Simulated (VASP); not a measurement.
# B3C4 (P6/mmm) in VASP: notebook

The runs below take B3C4 through single point, relaxation of cell and atoms, with PBE.

Program: VASP 6.6.1. These are calculated values, not measurements. Logs are shortened: lines on timing, memory, paths and dates and some standing lists are left out, and cuts for length are marked.

## Step 1: The cell of the first run

It takes space group P6/mmm (No. 191, hexagonal). Conventional cell: a = 3.355 Å, b = 3.355 Å, c = 6.996 Å, α = 90.00°, β = 90.00°, γ = 120.00°. Within 2.1 Å of B (site symmetry 6/mmm) lie 2 C at 1.58 Å and 6 B at 1.94 Å. Within 2.6 Å of B (site symmetry -6m2) lie 6 B at 1.94 Å and 6 C at 2.50 Å. C (site symmetry 6mm) has 1 C at 1.26 Å and 1 B at 1.58 Å within 1.7 Å. C (site symmetry 6mm) has 2 C at 1.26 to 1.32 Å within 1.7 Å.

The cell was generated, and may not be a known phase.

## Step 2: Single point, PBE

File INCAR:

```
SYSTEM = B3C4
ALGO = Normal
EDIFF = 1E-6
ENCUT = 600
GGA = PE
GGA_COMPAT = .False.
ISIF = 2
ISMEAR = 0
LASPH = .True.
LCHARG = .False.
LREAL = .False.
LWAVE = .False.
NBANDS = 22
NELM = 120
PREC = Accurate
SIGMA = 0.2
```

File KPOINTS:

```
k-points
0
Gamma
  5 5 2
  0 0 0
```

File POSCAR:

```
B3C4
1.0
    3.3551642858      0.0000000028      0.0000000000
   -1.6775821454      2.9056575040      0.0000000000
    0.0000000000      0.0000000000      6.9958514934
B C
3 4
Direct
    0.0000000000      0.0000000000      0.5000000000
    0.3333333333      0.6666666667      0.5000000000
    0.6666666667      0.3333333333      0.5000000000
    0.0000000000      0.0000000000      0.2736458206
    0.0000000000      0.0000000000      0.7263541794
    0.0000000000      0.0000000000      0.0942385502
    0.0000000000      0.0000000000      0.9057614498
```

Potentials or basis: VASP PAW PBE potentials, release 64 (B, C).

Command:

```bash
$ cat potpaw_PBE.64/B/POTCAR potpaw_PBE.64/C/POTCAR > POTCAR
$ mpirun -np 1 vasp_std > vasp.out
```

OUTCAR:

```text
SYSTEM = B3C4
   EDIFF = 1E-6
   ENCUT = 600
   GGA = PE
   ISIF = 2
   ISMEAR = 0
   LASPH = .True.
   LREAL = .False.
   NELM = 120
   PREC = Accurate

 ion  position               nearest neighbor table
   1  0.000  0.000  0.500-   4 1.58   5 1.58   2 1.94   3 1.94   3 1.94   2 1.94   3 1.94   2 1.94

   2  0.333  0.667  0.500-   3 1.94   3 1.94   1 1.94   1 1.94   1 1.94   3 1.94
   3  0.667  0.333  0.500-   2 1.94   2 1.94   1 1.94   1 1.94   1 1.94   2 1.94
   4  0.000  0.000  0.274-   6 1.26   1 1.58
   5  0.000  0.000  0.726-   7 1.26   1 1.58
   6  0.000  0.000  0.094-   4 1.26   7 1.32
   7  0.000  0.000  0.906-   5 1.26   6 1.32

  LATTYP: Found a hexagonal cell.
 ALAT       =     3.3551642858
 C/A-ratio  =     2.0850995354

  Lattice vectors:

 A1 = (   3.3551642858,   0.0000000028,   0.0000000000)
 A2 = (  -1.6775821454,   2.9056575040,   0.0000000000)
 A3 = (   0.0000000000,   0.0000000000,   6.9958514934)

Analysis of symmetry for initial positions (statically):
=====================================================================
 Subroutine PRICEL returns:
 Original cell was already a primitive cell.

 Routine SETGRP: Setting up the symmetry group for a
 hexagonal supercell.

 Subroutine GETGRP returns: Found 24 space group operations
 (whereof 24 operations were pure point group operations)
 out of a pool of 24 trial point group operations.

The static configuration has the point symmetry D_6h.

Analysis of symmetry for dynamics (positions and initial velocities):
=====================================================================
 Subroutine PRICEL returns:
 Original cell was already a primitive cell.

 Routine SETGRP: Setting up the symmetry group for a
 hexagonal supercell.

 Subroutine GETGRP returns: Found 24 space group operations
 (whereof 24 operations were pure point group operations)
 out of a pool of 24 trial point group operations.

The dynamic configuration has the point symmetry D_6h.

 Subroutine INISYM returns: Found 24 space group operations
 (whereof 24 operations are pure point group operations),
 and found     1 'primitive' translations

----------------------------------------------------------------------------------------

                                     Primitive cell

  volume of cell :      68.2023

  direct lattice vectors                    reciprocal lattice vectors
     3.355164286  0.000000003  0.000000000     0.298047998  0.172078092  0.000000000
    -1.677582145  2.905657504  0.000000000    -0.000000000  0.344156184  0.000000000
     0.000000000  0.000000000  6.995851493     0.000000000  0.000000000  0.142941856

  length of vectors
     3.355164286  3.355164286  6.995851493     0.344156184  0.344156184  0.142941856

  position of ions in fractional coordinates (direct lattice)
     0.000000000  0.000000000  0.500000000
     0.333333333  0.666666667  0.500000000
     0.666666667  0.333333333  0.500000000
     0.000000000  0.000000000  0.273645821
     0.000000000  0.000000000  0.726354179
     0.000000000  0.000000000  0.094238550
     0.000000000  0.000000000  0.905761450

  ion indices of the primitive-cell ions
   primitive index   ion index
                 1           1
                 2           2
                 3           3
                 4           4
                 5           5
                 6           6
                 7           7

----------------------------------------------------------------------------------------

 KPOINTS: k-points

Automatic generation of k-mesh.
 Grid dimensions read from file:
 generate k-points for:    5    5    2

 Generating k-lattice:

  Cartesian coordinates                     Fractional coordinates (reciprocal lattice)
     0.059609600  0.034415618  0.000000000     0.200000000  0.000000000  0.000000000
    -0.000000000  0.068831237  0.000000000     0.000000000  0.200000000  0.000000000
     0.000000000  0.000000000  0.071470928     0.000000000  0.000000000  0.500000000

  Length of vectors
     0.068831237  0.068831237  0.071470928

  Shift w.r.t. Gamma in fractional coordinates (k-lattice)
     0.000000000  0.000000000  0.000000000

 Subroutine IBZKPT returns following result:
 ===========================================

 Found     10 irreducible k-points:

 Following reciprocal coordinates:
            Coordinates               Weight
  0.000000  0.000000  0.000000      1.000000
  0.200000 -0.000000  0.000000      6.000000
  0.400000 -0.000000  0.000000      6.000000
  0.200000  0.200000  0.000000      6.000000
  0.400000  0.200000  0.000000      6.000000
  0.000000  0.000000  0.500000      1.000000
  0.200000 -0.000000  0.500000      6.000000
  0.400000 -0.000000  0.500000      6.000000
  0.200000  0.200000  0.500000      6.000000
  0.400000  0.200000  0.500000      6.000000
   k-points           NKPTS =     10   k-points in BZ     NKDIM =     10   number of bands    NBANDS=     22
   number of dos      NEDOS =    301   number of ions     NIONS =      7
   total plane-waves  NPLWV =  43904
   dimension x,y,z NGX =    28 NGY =   28 NGZ =   56
   dimension x,y,z NGXF=    56 NGYF=   56 NGZF=  112
   ions per type =               3   4
   NGX,Y,Z   is equivalent  to a cutoff of  13.87, 13.87, 13.31 a.u.
   NGXF,Y,Z  is equivalent  to a cutoff of  27.75, 27.75, 26.62 a.u.
 SYSTEM =  B3C4
   PREC   = accura    normal or accurate (medium, high low for compatibility)
   ISTART =      0    job   : 0-new  1-cont  2-samecut
   ICHARG =      2    charge: 1-file 2-atom 10-const
   ISPIN  =      1    spin polarized calculation?
   LNONCOLLINEAR =      F non collinear calculations
   LSORBIT =      F    spin-orbit coupling
   LASPH  =      T    aspherical Exc in radial PAW
   ENCUT  =  600.0 eV  44.10 Ry    6.64 a.u.   6.70  6.70 13.97*2*pi/ulx,y,z
   NELM   =    120;   NELMIN=  2; NELMDL= -5     # of ELM steps
   EDIFF  = 0.1E-05   stopping-criterion for ELM
   LREAL  =      F    real-space projection
   EDIFFG = 0.1E-04   stopping-criterion for IOM
   NSW    =      0    number of steps for IOM
   IBRION =     -1    ionic relax: 0-MD 1-quasi-New 2-CG
   NFREE  =      0    steps in history (QN), initial steepest desc. (CG)
   ISIF   =      2    stress and relaxation
   ISYM   =      2    0-nonsym 1-usesym 2-fastsym
   POTIM  = 0.5000    time-step for ionic-motion
   TEBEG  =    0.0;   TEEND  =   0.0 temperature during run
   PSTRESS=    0.0 pullay stress
   NELECT =      25.0000    total number of electrons
   NUPDOWN=      -1.0000    fix difference up-down
   EMIN   =  10.00;   EMAX   =-10.00  energy-range for DOS
   EFERMI =   0.00;   METHOD = LEGACY
   ISMEAR =     0;   SIGMA  =   0.20  broadening in eV -4-tet -1-fermi 0-gaus
   EFERMI_NEDOS =   21; number of points for ismear=-14 and -15
   IALGO  =     38    algorithm
   IMIX   =      4    mixing-type and parameters
     AMIX     =   0.40;   BMIX     =  1.00
     AMIX_MAG =   1.60;   BMIX_MAG =  1.00
  volume/ion in A,a.u.               =       9.74        65.75
  Fermi-wavevector in a.u.,A,eV,Ry     =   1.171625  2.214050 18.676782  1.372705
  Thomas-Fermi vector in A             =   2.308066
   LORBIT       =      0    0 simple, 1 ext, 2 COOP (PROOUT), +10 PAW based schemes
   GGA     = PE    functional components
   LHFCALC =     F    Hartree Fock is set to
   AEXX    =    0.0000 exact exchange contribution
   IVDW    =     0    specifies the selected vdW correction
   LEPSILON=     F    determine dielectric tensor
   LRPA    =     F    only Hartree local field effects (RPA)
 non-spin polarized calculation
 Gauss-broadening in eV      SIGMA  =   0.20
  energy-cutoff  :      600.00
  volume of cell :       68.20
 maximum number of plane-waves:      2286
 NGX is ok and might be reduce to    28

 number of electron      24.9999998 magnetization

 Free energy of the ion-electron system (eV)
  ---------------------------------------------------
  ext. energy  EPLUGINS =         0.00000000
  ---------------------------------------------------
  free energy    TOTEN  =       -47.66085563 eV

  energy without entropy =      -47.64264953  energy(sigma->0) =      -47.65175258

 E-fermi :   3.5491     XC(G=0): -10.1049

 val. band max:        3.4657403774   @ k =   0.2000  -0.0000   0.5000
 cond. band min:       3.7197540952   @ k =   0.4000   0.2000   0.5000
 fundamental gap:      0.2540137178
 Fermi energy:         3.5491135805

 k-point     1 :       0.0000    0.0000    0.0000
  band No.  band energies     occupation
      1     -13.0440      2.00000
      2     -11.2354      2.00000
      3     -10.8663      2.00000
      4      -6.7053      2.00000
      5      -5.5491      2.00000
      6      -0.8196      2.00000
[... 14 lines left out ...]
     21      10.8557      0.00000
     22      11.5757      0.00000

 k-point     2 :       0.2000   -0.0000    0.0000
  band No.  band energies     occupation
      1     -12.6868      2.00000
      2     -10.9307      2.00000
      3     -10.6556      2.00000
      4      -6.6659      2.00000
      5      -5.2741      2.00000
      6      -3.7087      2.00000
[... 14 lines left out ...]
     21      11.2890      0.00000
     22      11.4034      0.00000

 k-point     3 :       0.4000   -0.0000    0.0000
  band No.  band energies     occupation
      1     -12.0187      2.00000
      2     -10.2800      2.00000
      3      -9.9771      2.00000
      4      -7.2368      2.00000
      5      -6.1919      2.00000
      6      -4.6533      2.00000
[... 14 lines left out ...]
     21      12.3983      0.00000
     22      12.5415      0.00000

 k-point     4 :       0.2000    0.2000    0.0000
  band No.  band energies     occupation
      1     -12.1621      2.00000
      2     -10.3577      2.00000
      3     -10.2896      2.00000
      4      -6.7166      2.00000
      5      -5.3564      2.00000
      6      -4.8108      2.00000
[... 14 lines left out ...]
     21      11.6194      0.00000
     22      12.6331      0.00000

 k-point     5 :       0.4000    0.2000    0.0000
  band No.  band energies     occupation
      1     -11.8199      2.00000
      2     -10.1598      2.00000
      3      -9.3517      2.00000
      4      -7.4794      2.00000
      5      -6.2842      2.00000
      6      -5.4408      2.00000
[... 14 lines left out ...]
     21      12.4194      0.00000
     22      13.7215      0.00000

 k-point     6 :       0.0000    0.0000    0.5000
  band No.  band energies     occupation
      1     -12.7121      2.00000
      2     -12.3251      2.00000
      3      -9.3124      2.00000
      4      -8.2425      2.00000
      5      -4.6751      2.00000
      6      -0.4795      2.00000
[... 14 lines left out ...]
     21      10.2446      0.00000
     22      12.0136      0.00000

 k-point     7 :       0.2000   -0.0000    0.5000
  band No.  band energies     occupation
      1     -12.2654      2.00000
      2     -12.1278      2.00000
      3      -9.1438      2.00000
      4      -8.0256      2.00000
      5      -4.5031      2.00000
      6      -3.7112      2.00000
[... 14 lines left out ...]
     21      11.5749      0.00000
     22      12.4478      0.00000

 k-point     8 :       0.4000   -0.0000    0.5000
  band No.  band energies     occupation
      1     -11.7748      2.00000
      2     -11.2200      2.00000
      3      -8.6353      2.00000
      4      -7.6404      2.00000
      5      -6.9178      2.00000
      6      -4.0609      2.00000
[... 14 lines left out ...]
     21      12.7703      0.00000
     22      12.8241      0.00000

 k-point     9 :       0.2000    0.2000    0.5000
  band No.  band energies     occupation
      1     -11.8476      2.00000
      2     -11.4919      2.00000
      3      -8.8151      2.00000
      4      -7.7206      2.00000
      5      -5.5292      2.00000
      6      -4.6263      2.00000
[... 14 lines left out ...]
     21      12.2327      0.00000
     22      13.3095      0.00000

 k-point    10 :       0.4000    0.2000    0.5000
  band No.  band energies     occupation
      1     -11.6602      2.00000
      2     -10.8119      2.00000
      3      -8.0259      2.00000
      4      -7.5204      2.00000
      5      -7.4652      2.00000
      6      -5.4797      2.00000
[... 14 lines left out ...]
     21      12.4979      0.00000
     22      13.9676      0.00000

------------------------ aborting loop because EDIFF is reached ----------------------------------------

  FORCE on cell =-STRESS in cart. coord.  units (eV):
  Direction    XX          YY          ZZ          XY          YZ          ZX
  --------------------------------------------------------------------------------------
  -------------------------------------------------------------------------------------
  Total       -0.0605870     -0.0605870      0.0347703      0.0000000      0.0000000     -0.0000000
  in kB       -1.4232820     -1.4232820      0.8168076      0.0000000      0.0000000     -0.0000000
  external PRESSURE =      -0.6765855 kB  Pullay stress =       0.0000000 kB

 VOLUME and BASIS-vectors are now :
 -----------------------------------------------------------------------------
  energy-cutoff  :      600.00
  volume of cell :       68.20
      direct lattice vectors                 reciprocal lattice vectors
     3.355164286  0.000000003  0.000000000     0.298047998  0.172078092  0.000000000
    -1.677582145  2.905657504  0.000000000    -0.000000000  0.344156184  0.000000000
     0.000000000  0.000000000  6.995851493     0.000000000  0.000000000  0.142941856

 POSITION                                       TOTAL-FORCE (eV/Angst)
 -----------------------------------------------------------------------------------
      0.00000      0.00000      3.49793        -0.000000      0.000000      0.000000
     -0.00000      1.93711      3.49793         0.000000     -0.000000      0.000000
      1.67758      0.96855      3.49793        -0.000000      0.000000      0.000000
      0.00000      0.00000      1.91439         0.000000     -0.000000      0.029387
      0.00000      0.00000      5.08147         0.000000     -0.000000     -0.029387
      0.00000      0.00000      0.65928         0.000000      0.000000     -0.012573
      0.00000      0.00000      6.33657        -0.000000     -0.000000      0.012573
 -----------------------------------------------------------------------------------
    total drift:                               -0.000000      0.000000      0.000000

  FREE ENERGIE OF THE ION-ELECTRON SYSTEM (eV)
  ---------------------------------------------------
  free  energy   TOTEN  =       -47.6608556290 eV

  energy  without entropy=      -47.6426495319  energy(sigma->0) =      -47.65175258
```

It took 29 s on 1 thread of Intel Xeon 8481C, shared host; peak memory 0.18 GiB.

What came out:

| Quantity | Value |
| --- | --- |
| Free energy | -47.6609 eV |
| Pressure | -0.1 GPa |
| Largest force | 0.029 eV/Å |
| Band gap on the k mesh | zero (an odd number of electrons rules out a gap without spin polarisation) |

Forces in eV/Å, atoms in the order of the input:
```
B    0.000  0.000  0.000
B    0.000  0.000  0.000
B    0.000  0.000  0.000
C    0.000  0.000  0.029
C    0.000  0.000 -0.029
C    0.000  0.000 -0.013
C    0.000  0.000  0.013
```

Caveat: the k points lie up to 0.45 Å⁻¹ apart, too coarse for converged energies and pressures of a metal; an odd number of electrons without spin polarisation forces a metal; a magnetic or distorted state may lie lower.

(Continued in part 2 of 2.)

The gap in the log of VASP goes by the Fermi energy; the results here count the filled bands.